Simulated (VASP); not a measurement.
# EuV (Fd-3m) in VASP: single point with PBE

Aim: the single point of EuV with PBE.

Everything below comes from runs of VASP 6.6.1. Logs are shortened: lines on timing, memory, paths and dates and some standing lists are left out, and cuts for length are marked.

### 1 The cell of the first run

The structure is cubic, space group Fd-3m (No. 227). Conventional cell: a = 7.231 Å, b = 7.231 Å, c = 7.231 Å, α = 90.00°, β = 90.00°, γ = 90.00°. Eu (site symmetry -43m) has 4 Eu at 3.13 Å and 10 V at 3.13 to 3.62 Å within 4.1 Å. Within 4.1 Å of V (site symmetry -43m) lie 10 Eu at 3.13 to 3.62 Å and 4 V at 3.13 Å.

### 2 Single point, PBE, collinear spin, antiferromagnetic start

INCAR reads:

```
SYSTEM = EuV
ALGO = Normal ; EDIFF = 1E-6
ENCUT = 520 ; GGA = PE
ISIF = 2 ; ISMEAR = 0
ISPIN = 2 ; LASPH = .TRUE.
LCHARG = .FALSE. ; LMAXMIX = 6
LORBIT = 11 ; LREAL = .FALSE.
LWAVE = .FALSE. ; MAGMOM = -7 7 2 -2
NBANDS = 42 ; NELM = 150
PREC = Accurate ; SIGMA = 0.1
```

KPOINTS reads:

```
k-points
0
G
  4 4 4
  0 0 0
```

POSCAR reads:

```
EuV
1.0
    0.0000000000      3.6153533000      3.6153533000
    3.6153533000      0.0000000000      3.6153533000
    3.6153533000      3.6153533000      0.0000000000
Eu V
2 2
Direct
    0.0000000000      0.0000000000      0.0000000000
    0.2500000000      0.2500000000      0.2500000000
    0.5000000000      0.5000000000      0.5000000000
    0.7500000000      0.7500000000      0.7500000000
```

Potentials or basis: VASP PAW PBE potentials, release 64 (Eu, V_sv).

Command:

```sh
$ cat potpaw_PBE.64/Eu/POTCAR potpaw_PBE.64/V_sv/POTCAR > POTCAR
$ mpirun -np 1 vasp_std > vasp.out
```

OUTCAR:

```text
SYSTEM = EuV
   EDIFF = 1E-6
   ENCUT = 520
   GGA = PE
   ISIF = 2
   ISMEAR = 0
   ISPIN = 2
   LASPH = .TRUE.
   LORBIT = 11
   LREAL = .FALSE.
   NELM = 150
   PREC = Accurate

 ion  position               nearest neighbor table
   1  0.000  0.000  0.000-   4 3.13   4 3.13   4 3.13   2 3.13   4 3.13   2 3.13   2 3.13   2 3.13

   2  0.250  0.250  0.250-   1 3.13   1 3.13   1 3.13   1 3.13   3 3.13   3 3.13   3 3.13   3 3.13

   3  0.500  0.500  0.500-   2 3.13   2 3.13   2 3.13   2 3.13
   4  0.750  0.750  0.750-   1 3.13   1 3.13   1 3.13   1 3.13

  LATTYP: Found a face centered cubic cell.
 ALAT       =     7.2307066000

  Lattice vectors:

 A1 = (   0.0000000000,   3.6153533000,   3.6153533000)
 A2 = (   3.6153533000,   0.0000000000,   3.6153533000)
 A3 = (   3.6153533000,   3.6153533000,   0.0000000000)

Analysis of symmetry for initial positions (statically):
=====================================================================
 Subroutine PRICEL returns:
 Original cell was already a primitive cell.

 Routine SETGRP: Setting up the symmetry group for a
 face centered cubic supercell.

 Subroutine GETGRP returns: Found 48 space group operations
 (whereof 24 operations were pure point group operations)
 out of a pool of 48 trial point group operations.

The static configuration has the point symmetry T_d .
 The point group associated with its full space group is O_h .

Analysis of symmetry for dynamics (positions and initial velocities):
=====================================================================
 Subroutine PRICEL returns:
 Original cell was already a primitive cell.

 Routine SETGRP: Setting up the symmetry group for a
 face centered cubic supercell.

 Subroutine GETGRP returns: Found 48 space group operations
 (whereof 24 operations were pure point group operations)
 out of a pool of 48 trial point group operations.

The dynamic configuration has the point symmetry T_d .
 The point group associated with its full space group is O_h .

Analysis of structural, dynamic, and magnetic symmetry:
=====================================================================
 Subroutine PRICEL returns:
 Original cell was already a primitive cell.

 Routine SETGRP: Setting up the symmetry group for a
 face centered cubic supercell.

 Subroutine GETGRP returns: Found 48 space group operations
 (whereof 24 operations were pure point group operations)
 out of a pool of 48 trial point group operations.

The overall configuration has the point symmetry T_d .
 The point group associated with its full space group is O_h .

 Subroutine INISYM returns: Found 48 space group operations
 (whereof 24 operations are pure point group operations),
 and found     1 'primitive' translations

----------------------------------------------------------------------------------------

                                     Primitive cell

  volume of cell :      94.5110

  direct lattice vectors                    reciprocal lattice vectors
     0.000000000  3.615353300  3.615353300    -0.138299070  0.138299070  0.138299070
     3.615353300  0.000000000  3.615353300     0.138299070 -0.138299070  0.138299070
     3.615353300  3.615353300  0.000000000     0.138299070  0.138299070 -0.138299070

  length of vectors
     5.112881670  5.112881670  5.112881670     0.239541016  0.239541016  0.239541016

  position of ions in fractional coordinates (direct lattice)
     0.000000000  0.000000000  0.000000000
     0.250000000  0.250000000  0.250000000
     0.500000000  0.500000000  0.500000000
     0.750000000  0.750000000  0.750000000

  ion indices of the primitive-cell ions
   primitive index   ion index
                 1           1
                 2           2
                 3           3
                 4           4

----------------------------------------------------------------------------------------

 KPOINTS: k-points

Automatic generation of k-mesh.
 Grid dimensions read from file:
 generate k-points for:    4    4    4

 Generating k-lattice:

  Cartesian coordinates                     Fractional coordinates (reciprocal lattice)
    -0.034574768  0.034574768  0.034574768     0.250000000  0.000000000  0.000000000
     0.034574768 -0.034574768  0.034574768     0.000000000  0.250000000  0.000000000
     0.034574768  0.034574768 -0.034574768     0.000000000  0.000000000  0.250000000

  Length of vectors
     0.059885254  0.059885254  0.059885254

  Shift w.r.t. Gamma in fractional coordinates (k-lattice)
     0.000000000  0.000000000  0.000000000

 Subroutine IBZKPT returns following result:
 ===========================================

 Found      8 irreducible k-points:

 Following reciprocal coordinates:
            Coordinates               Weight
  0.000000  0.000000  0.000000      1.000000
  0.250000  0.000000  0.000000      8.000000
  0.500000  0.000000  0.000000      4.000000
  0.250000  0.250000  0.000000      6.000000
  0.500000  0.250000  0.000000     24.000000
 -0.250000  0.250000  0.000000     12.000000
  0.500000  0.500000  0.000000      3.000000
 -0.250000  0.500000  0.250000      6.000000
   k-points           NKPTS =      8   k-points in BZ     NKDIM =      8   number of bands    NBANDS=     42
   number of dos      NEDOS =    301   number of ions     NIONS =      4
   total plane-waves  NPLWV =  64000
   dimension x,y,z NGX =    40 NGY =   40 NGZ =   40
   dimension x,y,z NGXF=    80 NGYF=   80 NGZF=   80
   ions per type =               2   2
   NGX,Y,Z   is equivalent  to a cutoff of  13.01, 13.01, 13.01 a.u.
   NGXF,Y,Z  is equivalent  to a cutoff of  26.01, 26.01, 26.01 a.u.
 SYSTEM =  EuV
   PREC   = accura    normal or accurate (medium, high low for compatibility)
   ISTART =      0    job   : 0-new  1-cont  2-samecut
   ICHARG =      2    charge: 1-file 2-atom 10-const
   ISPIN  =      2    spin polarized calculation?
   LNONCOLLINEAR =      F non collinear calculations
   LSORBIT =      F    spin-orbit coupling
   LASPH  =      T    aspherical Exc in radial PAW
   ENCUT  =  520.0 eV  38.22 Ry    6.18 a.u.   9.51  9.51  9.51*2*pi/ulx,y,z
   NELM   =    150;   NELMIN=  2; NELMDL= -5     # of ELM steps
   EDIFF  = 0.1E-05   stopping-criterion for ELM
   LREAL  =      F    real-space projection
   EDIFFG = 0.1E-04   stopping-criterion for IOM
   NSW    =      0    number of steps for IOM
   IBRION =     -1    ionic relax: 0-MD 1-quasi-New 2-CG
   NFREE  =      0    steps in history (QN), initial steepest desc. (CG)
   ISIF   =      2    stress and relaxation
   ISYM   =      2    0-nonsym 1-usesym 2-fastsym
   POTIM  = 0.5000    time-step for ionic-motion
   TEBEG  =    0.0;   TEEND  =   0.0 temperature during run
   PSTRESS=    0.0 pullay stress
   NELECT =      60.0000    total number of electrons
   NUPDOWN=      -1.0000    fix difference up-down
   EMIN   =  10.00;   EMAX   =-10.00  energy-range for DOS
   EFERMI =   0.00;   METHOD = LEGACY
   ISMEAR =     0;   SIGMA  =   0.10  broadening in eV -4-tet -1-fermi 0-gaus
   EFERMI_NEDOS =   21; number of points for ismear=-14 and -15
   IALGO  =     38    algorithm
   IMIX   =      4    mixing-type and parameters
     AMIX     =   0.40;   BMIX     =  1.00
     AMIX_MAG =   1.60;   BMIX_MAG =  1.00
  volume/ion in A,a.u.               =      23.63       159.45
  Fermi-wavevector in a.u.,A,eV,Ry     =   1.407012  2.658867 26.935224  1.979683
  Thomas-Fermi vector in A             =   2.529314
   LORBIT       =     11    0 simple, 1 ext, 2 COOP (PROOUT), +10 PAW based schemes
   GGA     = PE    functional components
   LHFCALC =     F    Hartree Fock is set to
   AEXX    =    0.0000 exact exchange contribution
   IVDW    =     0    specifies the selected vdW correction
   LEPSILON=     F    determine dielectric tensor
   LRPA    =     F    only Hartree local field effects (RPA)
 spin polarized calculation
 Gauss-broadening in eV      SIGMA  =   0.10
  energy-cutoff  :      520.00
  volume of cell :       94.51
 maximum number of plane-waves:      2637
 NGX is ok and might be reduce to    40
   NGX = 19   NGY = 19   NGZ = 19

 number of electron      60.0000009 magnetization      -0.0000000

 number of electron      60.0000009 magnetization       0.0000000

 Free energy of the ion-electron system (eV)
  ---------------------------------------------------
  ext. energy  EPLUGINS =         0.00000000
  ---------------------------------------------------
  free energy    TOTEN  =       -38.33431402 eV

  energy without entropy =      -38.30864820  energy(sigma->0) =      -38.32148111

 E-fermi :   4.6109     XC(G=0): -10.7516

 val. band max:        4.5993565573   @ k =  -0.2500   0.2500   0.0000
 cond. band min:       4.6401518541   @ k =  -0.2500   0.5000   0.2500
 fundamental gap:      0.0407952968
 Fermi energy:         4.6108813681

 spin component 1

 k-point     1 :       0.0000    0.0000    0.0000
  band No.  band energies     occupation
      1     -59.9744      1.00000
      2     -57.5865      1.00000
      3     -36.5175      1.00000
      4     -33.8365      1.00000
      5     -33.8365      1.00000
      6     -33.8365      1.00000
[... 34 lines left out ...]
     41       8.8030      0.00000
     42       8.8461      0.00000

 k-point     2 :       0.2500    0.0000    0.0000
  band No.  band energies     occupation
      1     -59.9743      1.00000
      2     -57.5865      1.00000
      3     -36.5155      1.00000
      4     -33.8366      1.00000
      5     -33.8366      1.00000
      6     -33.8363      1.00000
[... 34 lines left out ...]
     41       8.7448      0.00000
     42       8.8503      0.00000

 k-point     3 :       0.5000    0.0000    0.0000
  band No.  band energies     occupation
      1     -59.9743      1.00000
      2     -57.5865      1.00000
      3     -36.5135      1.00000
      4     -33.8367      1.00000
      5     -33.8367      1.00000
      6     -33.8363      1.00000
[... 176 lines left out ...]
      3     -36.5120      1.00000
      4     -33.8369      1.00000
      5     -33.8369      1.00000
      6     -33.8341      1.00000
[... 34 lines left out ...]
     41       8.2558      0.00000
     42       8.6052      0.00000

 k-point     8 :      -0.2500    0.5000    0.2500
  band No.  band energies     occupation
      1     -59.9743      1.00000
      2     -57.5865      1.00000
      3     -36.5121      1.00000
      4     -33.8375      1.00000
      5     -33.8365      1.00000
      6     -33.8345      1.00000
[... 34 lines left out ...]
     41       8.4416      0.00000
     42       8.7604      0.00000
 Fermi energy:         4.6108813681

 spin component 2

 k-point     1 :       0.0000    0.0000    0.0000
  band No.  band energies     occupation
      1     -59.9744      1.00000
      2     -57.5865      1.00000
      3     -36.5175      1.00000
      4     -33.8365      1.00000
      5     -33.8365      1.00000
      6     -33.8365      1.00000
[... 34 lines left out ...]
     41       8.7996      0.00000
     42       8.8305      0.00000

 k-point     2 :       0.2500    0.0000    0.0000
  band No.  band energies     occupation
      1     -59.9743      1.00000
      2     -57.5865      1.00000
      3     -36.5155      1.00000
      4     -33.8366      1.00000
      5     -33.8366      1.00000
      6     -33.8363      1.00000
[... 34 lines left out ...]
     41       8.7447      0.00000
     42       8.8503      0.00000

 k-point     3 :       0.5000    0.0000    0.0000
  band No.  band energies     occupation
      1     -59.9743      1.00000
      2     -57.5865      1.00000
      3     -36.5135      1.00000
      4     -33.8367      1.00000
      5     -33.8367      1.00000
      6     -33.8363      1.00000
[... 177 lines left out ...]
      4     -33.8369      1.00000
      5     -33.8369      1.00000
      6     -33.8341      1.00000
[... 34 lines left out ...]
     41       8.2558      0.00000
     42       8.6315      0.00000

 k-point     8 :      -0.2500    0.5000    0.2500
  band No.  band energies     occupation
      1     -59.9743      1.00000
      2     -57.5865      1.00000
      3     -36.5121      1.00000
      4     -33.8375      1.00000
      5     -33.8365      1.00000
      6     -33.8345      1.00000
[... 34 lines left out ...]
     41       8.4416      0.00000
     42       8.7604      0.00000

------------------------ aborting loop because EDIFF is reached ----------------------------------------

  FORCE on cell =-STRESS in cart. coord.  units (eV):
  Direction    XX          YY          ZZ          XY          YZ          ZX
  --------------------------------------------------------------------------------------
  -------------------------------------------------------------------------------------
  Total       -0.1250066     -0.1250066     -0.1250066      0.0000000      0.0000000      0.0000000
  in kB       -2.1191485     -2.1191485     -2.1191485      0.0000000      0.0000000      0.0000000
  external PRESSURE =      -2.1191485 kB  Pullay stress =       0.0000000 kB

 VOLUME and BASIS-vectors are now :
 -----------------------------------------------------------------------------
  energy-cutoff  :      520.00
  volume of cell :       94.51
      direct lattice vectors                 reciprocal lattice vectors
     0.000000000  3.615353300  3.615353300    -0.138299070  0.138299070  0.138299070
     3.615353300  0.000000000  3.615353300     0.138299070 -0.138299070  0.138299070
     3.615353300  3.615353300  0.000000000     0.138299070  0.138299070 -0.138299070

 POSITION                                       TOTAL-FORCE (eV/Angst)
 -----------------------------------------------------------------------------------
      0.00000      0.00000      0.00000        -0.000000      0.000000     -0.000000
      1.80768      1.80768      1.80768         0.000000     -0.000000      0.000000
      3.61535      3.61535      3.61535         0.000000     -0.000000      0.000000
      5.42303      5.42303      5.42303         0.000000      0.000000      0.000000
 -----------------------------------------------------------------------------------
    total drift:                               -0.000000      0.000000      0.000000

  FREE ENERGIE OF THE ION-ELECTRON SYSTEM (eV)
  ---------------------------------------------------
  free  energy   TOTEN  =       -38.3343140211 eV

  energy  without entropy=      -38.3086482025  energy(sigma->0) =      -38.32148111

 total charge

# of ion       s       p       d       f       tot
--------------------------------------------------
    1        2.089   5.686   0.583   6.493  14.851
    2        2.089   5.686   0.583   6.493  14.851
    3        2.279   6.080   2.988   0.000  11.347
    4        2.279   6.080   2.988   0.000  11.347
--------------------------------------------------
tot          8.737  23.531   7.141  12.987  52.396

 magnetization (x)

# of ion       s       p       d       f       tot
--------------------------------------------------
    1       -0.008   0.094  -0.182  -6.450  -6.546
    2        0.008  -0.094   0.182   6.450   6.546
    3        0.059   0.028   2.414   0.000   2.502
    4       -0.059  -0.028  -2.414   0.000  -2.502
--------------------------------------------------
tot         -0.000   0.000  -0.000   0.000  -0.000
```

It took 6.1 min on 1 thread of Intel Xeon Platinum 8259CL at 2.50GHz (Skylake/Cascade Lake), shared host; peak memory 0.32 GiB.

Results:

```
Free energy                                           : -38.3343 eV
Pressure                                              : -0.2 GPa
Band gap on the k mesh                                : zero (filled and empty bands overlap)
Net moment                                            : 0.00 μB per cell
Site moments                                          : Eu -6.55, +6.55; V +2.50, -2.50 μB
Valence electrons inside the program's atomic spheres : Eu 14.85; V 11.35
```

Caveat: the k points lie up to 0.38 Å⁻¹ apart; spin-orbit coupling is left out, which moves the levels of the heavy elements; without U or exact exchange the f levels are misplaced, which can close gaps and shift moments and volumes.
